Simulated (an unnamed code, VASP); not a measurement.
## Two plane-wave programs on Ag

```
Ag
1.0
     0.00000    2.07405    2.07405
     2.07405    0.00000    2.07405
     2.07405    2.07405    0.00000
Ag
1
Direct
  0.00000 0.00000 0.00000
```

Alike in both runs: functional PBE; k mesh 14 × 14 × 14; occupations gaussian, width 0.1 eV; no spin polarisation.

The unnamed code relaxed the structure, and its values are those at the end. VASP's run is a single point on that final structure, the one shown.

|  | VASP | unnamed code |
| --- | --- | --- |
| version | VASP 6.6.1 | unnamed code |
| potentials or method | VASP PAW PBE potentials, release 64 (Ag) | scalar-relativistic, plane waves, PAW |
| plane-wave cutoff (eV) | 500 | 420 |
| valence electrons in the cell | 11 | 19 |

|  | VASP | unnamed code | unnamed code less VASP |
| --- | --- | --- | --- |
| gap on the k mesh at the Fermi level (eV) | none | none | - |
| pressure (GPa) | -0.1 | 0.0 | +0.07 |

A gap of «none» marks a metal or a gap that the smearing closes. VASP's potentials hold 11 valence electrons a cell and the unnamed code's 19, so a difference there can come from the potentials and not from the codes.

How long it took:

- unnamed code: 2.7 s of wall time on 2 threads of an Arm Neoverse V2, started by `dft run input.yaml --threads 2 --pin off --max-ram 5120MiB --backend cpu --events-out ev --progress --plain --runs-dir out`.

Each time is that of a single run on a host shared with other jobs, which can slow it. The unnamed code's time covers its whole relaxation, of 4 steps. The unnamed code was a development build. These times show the scale of the cost.
